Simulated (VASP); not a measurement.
# Ag (P3_121) in VASP: relaxation of cell and atoms with r2SCAN

Aim: the relaxation of cell and atoms of Ag with r2SCAN.

Everything below comes from runs of VASP 6.6.1. Logs are shortened: lines on timing, memory, paths and dates and some standing lists are left out, and cuts for length are marked.

## (1) The cell of the first run

Symmetry: P3_121, No. 152, trigonal system. Conventional cell: a = 3.782 Å, b = 3.782 Å, c = 4.290 Å, α = 90.00°, β = 90.00°, γ = 120.00°. Within 2.7 Å of Ag (site symmetry 2) lie 2 Ag at 2.06 Å.

## (2) Relaxation of cell and atoms, r2SCAN

The input, POSCAR:

```
Ag
1.0
    3.7816700517      0.0000000000      0.0000000000
   -1.8908350259      3.2750223335      0.0000000000
    0.0000000000      0.0000000000      4.2904312645
Ag
3
Direct
    0.2254000000      0.0000000000      0.3333333333
    0.0000000000      0.2254000000      0.6666666667
    0.7746000000      0.7746000000      0.0000000000
```

The input, INCAR.step1:

```
PREC = Accurate
ENCUT = 600
ISMEAR = 0
SIGMA = 0.1
LREAL = False
LASPH = True
NELM = 100
GGA = PE
ALGO = Normal
EDIFF = 1E-4
LWAVE = True
LCHARG = False
```

The input, INCAR.step2:

```
PREC = Accurate
ENCUT = 600
EDIFF = 1E-6
ISMEAR = 0
SIGMA = 0.1
LREAL = False
LASPH = True
NELM = 100
ALGO = Normal
ISIF = 3
LWAVE = False
LCHARG = False
METAGGA = R2SCAN
LMIXTAU = True
IBRION = 2
NSW = 90
EDIFFG = -0.04
ISTART = 1
```

The input, KPOINTS:

```
regular mesh
0
Gamma
  6 6 4
```

Potentials or basis: VASP PAW PBE potentials, release 64 (Ag).

The run is started by

```
cat potpaw_PBE.64/Ag/POTCAR > POTCAR
cp INCAR.step1 INCAR
mpirun -np 1 vasp_std > vasp.out
cp INCAR.step2 INCAR
mpirun -np 1 vasp_std > vasp.out
```

OUTCAR:

```text
PREC = Accurate
   ENCUT = 600
   EDIFF = 1E-6
   ISMEAR = 0
   LREAL = False
   LASPH = True
   NELM = 100
   ISIF = 3
   METAGGA = R2SCAN
   IBRION = 2
   NSW = 90
   EDIFFG = -0.04
   ISTART = 1

 ion  position               nearest neighbor table
   1  0.225  0.000  0.333-   3 2.06   2 2.06   3 2.98   3 2.98   2 2.98   2 2.98   2 3.22   3 3.22

   2  0.000  0.225  0.667-   3 2.06   1 2.06   3 2.98   3 2.98   1 2.98   1 2.98   1 3.22   3 3.22

   3  0.775  0.775  0.000-   1 2.06   2 2.06   2 2.98   1 2.98   1 2.98   2 2.98   1 3.22   2 3.22

  LATTYP: Found a hexagonal cell.
 ALAT       =     3.7816700517
 C/A-ratio  =     1.1345334749

  Lattice vectors:

 A1 = (   3.7816700517,   0.0000000000,   0.0000000000)
 A2 = (  -1.8908350259,   3.2750223335,   0.0000000000)
 A3 = (   0.0000000000,   0.0000000000,   4.2904312645)

Analysis of symmetry for initial positions (statically):
=====================================================================
 Subroutine PRICEL returns:
 Original cell was already a primitive cell.

 Routine SETGRP: Setting up the symmetry group for a
 hexagonal supercell.

 Subroutine GETGRP returns: Found  6 space group operations
 (whereof  2 operations were pure point group operations)
 out of a pool of 24 trial point group operations.

The static configuration has the point symmetry C_2 .
 The point group associated with its full space group is D_3 .

Analysis of symmetry for dynamics (positions and initial velocities):
=====================================================================
 Subroutine PRICEL returns:
 Original cell was already a primitive cell.

 Routine SETGRP: Setting up the symmetry group for a
 hexagonal supercell.

 Subroutine GETGRP returns: Found  6 space group operations
 (whereof  2 operations were pure point group operations)
 out of a pool of 24 trial point group operations.

The dynamic configuration has the point symmetry C_2 .
 The point group associated with its full space group is D_3 .

 Subroutine INISYM returns: Found  6 space group operations
 (whereof  2 operations are pure point group operations),
 and found     1 'primitive' translations

----------------------------------------------------------------------------------------

                                     Primitive cell

  volume of cell :      53.1372

  direct lattice vectors                    reciprocal lattice vectors
     3.781670052  0.000000000  0.000000000     0.264433435  0.152670715  0.000000000
    -1.890835026  3.275022333  0.000000000     0.000000000  0.305341429  0.000000000
     0.000000000  0.000000000  4.290431264     0.000000000  0.000000000  0.233076802

  length of vectors
     3.781670052  3.781670052  4.290431264     0.305341429  0.305341429  0.233076802

  position of ions in fractional coordinates (direct lattice)
     0.225400000  0.000000000  0.333333333
     0.000000000  0.225400000  0.666666667
     0.774600000  0.774600000  0.000000000

  ion indices of the primitive-cell ions
   primitive index   ion index
                 1           1
                 2           2
                 3           3

----------------------------------------------------------------------------------------

 KPOINTS: regular mesh

Automatic generation of k-mesh.
 Grid dimensions read from file:
 generate k-points for:    6    6    4

 Generating k-lattice:

  Cartesian coordinates                     Fractional coordinates (reciprocal lattice)
     0.044072239  0.025445119  0.000000000     0.166666667  0.000000000  0.000000000
     0.000000000  0.050890238  0.000000000     0.000000000  0.166666667  0.000000000
     0.000000000  0.000000000  0.058269201     0.000000000  0.000000000  0.250000000

  Length of vectors
     0.050890238  0.050890238  0.058269201

  Shift w.r.t. Gamma in fractional coordinates (k-lattice)
     0.000000000  0.000000000  0.000000000

 Subroutine IBZKPT returns following result:
 ===========================================

 Found     24 irreducible k-points:

 Following reciprocal coordinates:
            Coordinates               Weight
  0.000000  0.000000  0.000000      1.000000
  0.166667  0.000000  0.000000      6.000000
  0.333333  0.000000  0.000000      6.000000
  0.500000  0.000000  0.000000      3.000000
  0.166667  0.166667  0.000000      6.000000
  0.333333  0.166667  0.000000     12.000000
[... 16 lines left out ...]
  0.333333  0.166667  0.500000     12.000000
  0.333333  0.333333  0.500000      2.000000
   k-points           NKPTS =     24   k-points in BZ     NKDIM =     24   number of bands    NBANDS=     20
   number of dos      NEDOS =    301   number of ions     NIONS =      3
   total plane-waves  NPLWV =  32400
   dimension x,y,z NGX =    30 NGY =   30 NGZ =   36
   dimension x,y,z NGXF=    60 NGYF=   60 NGZF=   72
   ions per type =               3
   NGX,Y,Z   is equivalent  to a cutoff of  13.19, 13.19, 13.95 a.u.
   NGXF,Y,Z  is equivalent  to a cutoff of  26.38, 26.38, 27.90 a.u.
 SYSTEM =  unknown system
   PREC   = accura    normal or accurate (medium, high low for compatibility)
   ISTART =      1    job   : 0-new  1-cont  2-samecut
   ICHARG =      0    charge: 1-file 2-atom 10-const
   ISPIN  =      1    spin polarized calculation?
   LNONCOLLINEAR =      F non collinear calculations
   LSORBIT =      F    spin-orbit coupling
   LASPH  =      T    aspherical Exc in radial PAW
   ENCUT  =  600.0 eV  44.10 Ry    6.64 a.u.   7.55  7.55  8.57*2*pi/ulx,y,z
   NELM   =    100;   NELMIN=  2; NELMDL=  0     # of ELM steps
   EDIFF  = 0.1E-05   stopping-criterion for ELM
   LREAL  =      F    real-space projection
   EDIFFG = -.4E-01   stopping-criterion for IOM
   NSW    =     90    number of steps for IOM
   IBRION =      2    ionic relax: 0-MD 1-quasi-New 2-CG
   NFREE  =      1    steps in history (QN), initial steepest desc. (CG)
   ISIF   =      3    stress and relaxation
   ISYM   =      2    0-nonsym 1-usesym 2-fastsym
   POTIM  = 0.5000    time-step for ionic-motion
   TEBEG  =    0.0;   TEEND  =   0.0 temperature during run
   PSTRESS=    0.0 pullay stress
   NELECT =      33.0000    total number of electrons
   NUPDOWN=      -1.0000    fix difference up-down
   EMIN   =  10.00;   EMAX   =-10.00  energy-range for DOS
   EFERMI =   0.00;   METHOD = LEGACY
   ISMEAR =     0;   SIGMA  =   0.10  broadening in eV -4-tet -1-fermi 0-gaus
   EFERMI_NEDOS =   21; number of points for ismear=-14 and -15
   IALGO  =     38    algorithm
   IMIX   =      4    mixing-type and parameters
     AMIX     =   0.40;   BMIX     =  1.00
     AMIX_MAG =   1.60;   BMIX_MAG =  1.00
  volume/ion in A,a.u.               =      17.71       119.53
  Fermi-wavevector in a.u.,A,eV,Ry     =   1.396732  2.639441 26.543079  1.950861
  Thomas-Fermi vector in A             =   2.520058
   LORBIT       =      0    0 simple, 1 ext, 2 COOP (PROOUT), +10 PAW based schemes
   METAGGA = R2SCAN    functional components
   LHFCALC =     F    Hartree Fock is set to
   AEXX    =    0.0000 exact exchange contribution
   IVDW    =     0    specifies the selected vdW correction
   LEPSILON=     F    determine dielectric tensor
   LRPA    =     F    only Hartree local field effects (RPA)
 conjugate gradient relaxation of ions
 non-spin polarized calculation
 Gauss-broadening in eV      SIGMA  =   0.10
  energy-cutoff  :      600.00
  volume of cell :       53.14
 maximum number of plane-waves:      1811
   NGX = 15   NGY = 15   NGZ = 17

--------------------------------------- Ionic step        1  -------------------------------------------

 number of electron      33.0000000 magnetization

 Free energy of the ion-electron system (eV)
  ---------------------------------------------------
  ext. energy  EPLUGINS =         0.00000000
  ---------------------------------------------------
  free energy    TOTEN  =       -55.62524387 eV

  energy without entropy =      -55.62330853  energy(sigma->0) =      -55.62427620

------------------------ aborting loop because EDIFF is reached ----------------------------------------

  FORCE on cell =-STRESS in cart. coord.  units (eV):
  Direction    XX          YY          ZZ          XY          YZ          ZX
  --------------------------------------------------------------------------------------
  -------------------------------------------------------------------------------------
  Total       17.9761608     17.9761608     35.9144167     -0.0000000      0.0000000      0.0000000
  in kB      542.0117208    542.0117208   1082.8805431     -0.0000000      0.0000000      0.0000000
  external PRESSURE =     722.3013282 kB  Pullay stress =       0.0000000 kB
[... 92 lines left out ...]
  FREE ENERGIE OF THE ION-ELECTRON SYSTEM (eV)
  ---------------------------------------------------
  free  energy   TOTEN  =       -59.5118931183 eV

  energy  without entropy=      -59.5054199647  energy(sigma->0) =      -59.50865654

 E-fermi :   3.2976     XC(G=0):  -9.9213

 val. band max:        3.2755907537   @ k =   0.3333   0.1667   0.0000
 cond. band min:       3.2984775811   @ k =   0.5000   0.0000   0.5000
 fundamental gap:      0.0228868275
 Fermi energy:         3.2975550712

 k-point     1 :       0.0000    0.0000    0.0000
  band No.  band energies     occupation
      1      -1.7260      2.00000
      2      -1.6699      2.00000
      3      -1.6699      2.00000
      4      -1.0951      2.00000
      5      -1.0951      2.00000
      6      -0.9060      2.00000
[... 12 lines left out ...]
     19      11.0976      0.00000
[... 513 lines left out ...]
      4      -0.8533      2.00000
      5      -0.8531      2.00000
      6      -0.8531      2.00000
[... 12 lines left out ...]
     19       4.9305      0.00000
     20       4.9305      0.00000

[... ionic steps 4 to 43 ...]

--------------------------------------- Ionic step       44  -------------------------------------------

 number of electron      33.0000011 magnetization

------------------------ aborting loop because EDIFF is reached ----------------------------------------

  FORCE on cell =-STRESS in cart. coord.  units (eV):
  Direction    XX          YY          ZZ          XY          YZ          ZX
  --------------------------------------------------------------------------------------
  -------------------------------------------------------------------------------------
  Total        0.0198753      0.0198753     -0.1334389     -0.0000000     -0.0000000      0.0000000
  in kB        0.6041812      0.6041812     -4.0563637     -0.0000000     -0.0000000      0.0000000
  external PRESSURE =      -0.9493337 kB  Pullay stress =       0.0000000 kB
[... 59 lines left out ...]
  energy  without entropy=      -63.8268861111  energy(sigma->0) =      -63.83036656

--------------------------------------- Ionic step       46  -------------------------------------------

 number of electron      33.0000008 magnetization

 Free energy of the ion-electron system (eV)
  ---------------------------------------------------
  ext. energy  EPLUGINS =         0.00000000
  ---------------------------------------------------
  free energy    TOTEN  =       -63.83405272 eV

  energy without entropy =      -63.82691200  energy(sigma->0) =      -63.83048236

 E-fermi :   8.0466     XC(G=0): -12.7649

 val. band max:        8.0144233446   @ k =   0.1667   0.1667   0.5000
 cond. band min:       8.0681607983   @ k =   0.3333   0.0000   0.2500
 fundamental gap:      0.0537374536
 Fermi energy:         8.0465970332

 k-point     1 :       0.0000    0.0000    0.0000
  band No.  band energies     occupation
      1       0.3108      2.00000
      2       2.1873      2.00000
      3       2.1873      2.00000
      4       2.7739      2.00000
      5       2.7739      2.00000
      6       2.8823      2.00000
[... 12 lines left out ...]
     19      13.1786      0.00000
[... 558 lines left out ...]
  FREE ENERGIE OF THE ION-ELECTRON SYSTEM (eV)
  ---------------------------------------------------
  free  energy   TOTEN  =       -63.8340527170 eV

  energy  without entropy=      -63.8269120035  energy(sigma->0) =      -63.83048236

 reached required accuracy - stopping structural energy minimisation
```

Wall time 54 min (1 thread of Intel Xeon Platinum 8375C at 2.90GHz (Ice Lake), shared host); peak memory 0.22 GiB.

Results:

- Free energy: -63.8341 eV
- Relaxed volume: 17.55 Å³/atom
- Relaxed cell: a = 4.570 Å, b = 4.570 Å, c = 2.910 Å, α = 90.00°, β = 90.00°, γ = 120.00°
- Space group after relaxing (to 0.1 Å): Im-3m (No. 229)
- Energy gained by relaxing: 2736.3 meV/atom
- Ionic steps: 46
- Pressure after relaxing: 0.0 GPa
- Largest force after relaxing: 0.024 eV/Å
- Band gap on the k mesh: zero (an odd number of electrons rules out a gap without spin polarisation)

Forces on the atoms (eV/Å):
```
Ag  -0.024  0.000  0.000
Ag   0.012 -0.020  0.000
Ag   0.012  0.020  0.000
```

Stress tensor (GPa, compression positive):
```
 0.06  0.00  0.00
 0.00  0.06  0.00
 0.00  0.00 -0.16
```

The path:
```
step  energy change (eV)  largest force (eV/Å)  pressure (GPa)  volume (Å³)
   1              0.0000               15.5940           72.23        53.14
   3             -3.8866                0.1821           -6.76       129.97
   5             -6.3314                0.0032          -10.06        83.01
   7             -6.9988                0.8495           -5.36        68.56
   9             -7.2227                0.8505           -1.73        62.85
  11             -7.3628                0.0509            1.13        59.43
  13             -7.3706                0.0069           -0.37        60.49
  15             -7.3760                0.0308           -0.75        60.74
  17             -7.4412                0.2895           -0.54        59.85
  19             -7.7849                2.1117            8.79        50.90
  21             -7.8546                1.7307            3.86        53.24
  23             -7.8593                1.8419            4.79        52.66
  25             -7.8615                1.8483            4.75        52.64
  27             -7.8641                1.8728            4.72        52.58
  29             -7.8669                1.8578            4.64        52.61
  31             -7.8862                1.7815            4.15        52.74
  33             -7.9540                1.5035            2.41        53.23
  35             -8.0971                0.6789           -2.92        55.25
  37             -8.1103                0.3816           -4.94        56.36
  39             -8.1950                0.1536           -1.78        53.81
  41             -8.2060                0.0480           -0.09        52.77
  43             -8.2072                0.0131            0.19        52.60
  45             -8.2086                0.0284           -0.19        52.74
  46             -8.2088                0.0236           -0.02        52.64
```

Final structure:
```xyz
3
Lattice="4.5702 0.0000 0.0000 -2.2851 3.9579 0.0000 0.0000 0.0000 2.9104" Properties=species:S:1:pos:R:3 pbc="T T T"
Ag   -0.7588    3.9579    0.9701
Ag    3.8070    1.3218    1.9402
Ag    1.5220    2.6361    0.0000
```

Levels at points of the mesh, in eV from the Fermi level:
| k point | band 14 | band 15 | band 16 | band 17 | band 18 | band 19 |
| --- | --- | --- | --- | --- | --- | --- |
| (0.00, 0.00, 0.00) | -3.77 | -3.77 | -3.77 | 5.11 | 5.13 | 5.13 |
| (0.50, 0.00, 0.00) | -3.81 | -3.08 | -3.07 | -2.82 | 0.24 | 4.41 |
| (0.00, 0.00, 0.50) | -3.02 | -3.02 | -0.51 | -0.51 | 7.13 | 7.13 |
| (0.50, 0.00, 0.50) | -3.38 | -2.93 | -0.08 | 1.90 | 1.91 | 3.85 |

Caveat: the k points lie up to 0.54 Å⁻¹ apart in the final cell, too coarse for converged energies and pressures of a metal; a cell axis changed by over 15 % at a fixed basis, so the end point is rough; the PAW data sets were made with another functional, which shifts forces and pressure a little.

The gap in the log of VASP goes by the Fermi energy; the results here count the filled bands.